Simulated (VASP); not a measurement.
# LaB6 (Pm-3m) in VASP: notebook, part 2 of 2

VASP 6.6.1. Earlier steps stand in the parts before.

## (3) Single point, PBE

This run uses another cell than the first one, of 10.13 Å³/atom.

INCAR

```
  PREC = Accurate
  ENCUT = 500
  EDIFF = 1E-6
  ISMEAR = -1
  SIGMA = 0.1
  LREAL = False
  LASPH = True
  NELM = 200
  ALGO = Normal
  ISIF = 2
  LWAVE = False
  LCHARG = False
  GGA = PE
  NBANDS = 24
  GGA_COMPAT = False
  LMAXMIX = 6
```

KPOINTS

```
regular mesh
0
Gamma
  6 6 6
```

POSCAR

```
LaB6
1.0
    4.1394296288      0.0000000000      0.0000000000
    0.0000000000      4.1394296288      0.0000000000
    0.0000000000      0.0000000000      4.1394296288
La B
1 6
Direct
    0.0000000000      0.0000000000      0.0000000000
    0.1996678374      0.5000000000      0.5000000000
    0.5000000000      0.1996678374      0.5000000000
    0.8003321626      0.5000000000      0.5000000000
    0.5000000000      0.8003321626      0.5000000000
    0.5000000000      0.5000000000      0.1996678374
    0.5000000000      0.5000000000      0.8003321626
```

Potentials or basis: VASP PAW PBE potentials, release 64 (La, B).

Launch:

```sh
$ cat potpaw_PBE.64/La/POTCAR potpaw_PBE.64/B/POTCAR > POTCAR
$ mpirun -np 1 vasp_std > vasp.out
```

OUTCAR:

```text
PREC = Accurate
   ENCUT = 500
   EDIFF = 1E-6
   ISMEAR = -1
   LREAL = False
   LASPH = True
   NELM = 200
   ISIF = 2
   GGA = PE

 ion  position               nearest neighbor table
   1  0.000  0.000  0.000-
   2  0.200  0.500  0.500-   4 1.65   3 1.76   5 1.76   6 1.76   7 1.76
   3  0.500  0.200  0.500-   5 1.65   4 1.76   2 1.76   6 1.76   7 1.76
   4  0.800  0.500  0.500-   2 1.65   3 1.76   5 1.76   6 1.76   7 1.76
   5  0.500  0.800  0.500-   3 1.65   2 1.76   4 1.76   6 1.76   7 1.76
   6  0.500  0.500  0.200-   7 1.65   3 1.76   4 1.76   5 1.76   2 1.76
   7  0.500  0.500  0.800-   6 1.65   3 1.76   4 1.76   5 1.76   2 1.76

  LATTYP: Found a simple cubic cell.
 ALAT       =     4.1394296288

  Lattice vectors:

 A1 = (   4.1394296288,   0.0000000000,   0.0000000000)
 A2 = (   0.0000000000,   4.1394296288,   0.0000000000)
 A3 = (   0.0000000000,   0.0000000000,   4.1394296288)

Analysis of symmetry for initial positions (statically):
=====================================================================
 Subroutine PRICEL returns:
 Original cell was already a primitive cell.

 Routine SETGRP: Setting up the symmetry group for a
 simple cubic supercell.

 Subroutine GETGRP returns: Found 48 space group operations
 (whereof 48 operations were pure point group operations)
 out of a pool of 48 trial point group operations.

The static configuration has the point symmetry O_h .

Analysis of symmetry for dynamics (positions and initial velocities):
=====================================================================
 Subroutine PRICEL returns:
 Original cell was already a primitive cell.

 Routine SETGRP: Setting up the symmetry group for a
 simple cubic supercell.

 Subroutine GETGRP returns: Found 48 space group operations
[... 125 lines left out ...]
   IALGO  =     38    algorithm
   IMIX   =      4    mixing-type and parameters
     AMIX     =   0.40;   BMIX     =  1.00
     AMIX_MAG =   1.60;   BMIX_MAG =  1.00
  volume/ion in A,a.u.               =      10.13        68.38
  Fermi-wavevector in a.u.,A,eV,Ry     =   1.215067  2.296144 20.087485  1.476388
  Thomas-Fermi vector in A             =   2.350466
   LORBIT       =      0    0 simple, 1 ext, 2 COOP (PROOUT), +10 PAW based schemes
   GGA     = PE    functional components
   LHFCALC =     F    Hartree Fock is set to
   AEXX    =    0.0000 exact exchange contribution
   IVDW    =     0    specifies the selected vdW correction
   LEPSILON=     F    determine dielectric tensor
   LRPA    =     F    only Hartree local field effects (RPA)
 non-spin polarized calculation
  energy-cutoff  :      500.00
  volume of cell :       70.93
 maximum number of plane-waves:      1856
   NGX = 15   NGY = 15   NGZ = 15

 number of electron      29.0000002 magnetization

 Free energy of the ion-electron system (eV)
  ---------------------------------------------------
  ext. energy  EPLUGINS =         0.00000000
  ---------------------------------------------------
  free energy    TOTEN  =       -49.05157681 eV

  energy without entropy =      -49.02029754  energy(sigma->0) =      -49.03593718

 E-fermi :   8.6946     XC(G=0): -11.3064

 val. band max:        8.6813052761   @ k =   0.5000   0.3333   0.0000
 cond. band min:       8.7588924667   @ k =   0.1667   0.1667   0.0000
 fundamental gap:      0.0775871906
 Fermi energy:         8.6946330790

 k-point     1 :       0.0000    0.0000    0.0000
  band No.  band energies     occupation
      1     -24.3555      2.00000
      2      -8.0925      2.00000
      3      -8.0925      2.00000
      4      -8.0925      2.00000
      5      -6.9209      2.00000
      6       0.7250      2.00000
[... 529 lines left out ...]
     23      13.2351      0.00000
     24      13.2390      0.00000

------------------------ aborting loop because EDIFF is reached ----------------------------------------

  FORCE on cell =-STRESS in cart. coord.  units (eV):
  Direction    XX          YY          ZZ          XY          YZ          ZX
  --------------------------------------------------------------------------------------
  -------------------------------------------------------------------------------------
  Total        0.8754970      0.8754970      0.8754970      0.0000000     -0.0000000     -0.0000000
  in kB       19.7762399     19.7762399     19.7762399      0.0000000     -0.0000000     -0.0000000
  external PRESSURE =      19.7762399 kB  Pullay stress =       0.0000000 kB

 VOLUME and BASIS-vectors are now :
 -----------------------------------------------------------------------------
  energy-cutoff  :      500.00
  volume of cell :       70.93
      direct lattice vectors                 reciprocal lattice vectors
     4.139429629  0.000000000  0.000000000     0.241579176  0.000000000  0.000000000
     0.000000000  4.139429629  0.000000000     0.000000000  0.241579176  0.000000000
     0.000000000  0.000000000  4.139429629     0.000000000  0.000000000  0.241579176

 POSITION                                       TOTAL-FORCE (eV/Angst)
 -----------------------------------------------------------------------------------
      0.00000      0.00000      0.00000        -0.000000      0.000000      0.000000
      0.82651      2.06971      2.06971        -0.019861      0.000000      0.000000
      2.06971      0.82651      2.06971        -0.000000     -0.019861     -0.000000
      3.31292      2.06971      2.06971         0.019861     -0.000000     -0.000000
      2.06971      3.31292      2.06971         0.000000      0.019861      0.000000
      2.06971      2.06971      0.82651        -0.000000     -0.000000     -0.019861
      2.06971      2.06971      3.31292        -0.000000      0.000000      0.019861
 -----------------------------------------------------------------------------------
    total drift:                                0.000000      0.000000      0.000000

  FREE ENERGIE OF THE ION-ELECTRON SYSTEM (eV)
  ---------------------------------------------------
  free  energy   TOTEN  =       -49.0515768091 eV

  energy  without entropy=      -49.0202975424  energy(sigma->0) =      -49.03593718
```

stdout:

```text
POSCAR found type information on POSCAR LaB
 POSCAR found :  2 types and       7 ions
 scaLAPACK will be used
 LDA part: xc-table for (Slater+PW92), standard interpolation
 POSCAR, INCAR and KPOINTS ok, starting setup
 FFT: planning ... GRIDC
 FFT: planning ... GRID_SOFT
 FFT: planning ... GRID
 WAVECAR not read
 entering main loop
```

Run time: 25 s. Hardware: 1 thread of Intel Xeon 8481C, shared host; peak memory 0.19 GiB.

Results:

| Item | Value |
| --- | --- |
| Free energy | -49.0516 eV |
| Pressure | 2.0 GPa |
| Largest force | 0.020 eV/Å |
| Band gap on the k mesh | zero (an odd number of electrons rules out a gap without spin polarisation) |

Forces in eV/Å, atoms in the order of the input:
```
La   0.000  0.000  0.000
B   -0.020  0.000  0.000
B    0.000 -0.020  0.000
B    0.020  0.000  0.000
B    0.000  0.020  0.000
B    0.000  0.000 -0.020
B    0.000  0.000  0.020
```

Caveat: spin-orbit coupling is left out, which moves the levels of the heavy elements; an odd number of electrons without spin polarisation forces a metal; a magnetic or distorted state may lie lower.

The gap in the log of VASP goes by the Fermi energy; the results here count the filled bands.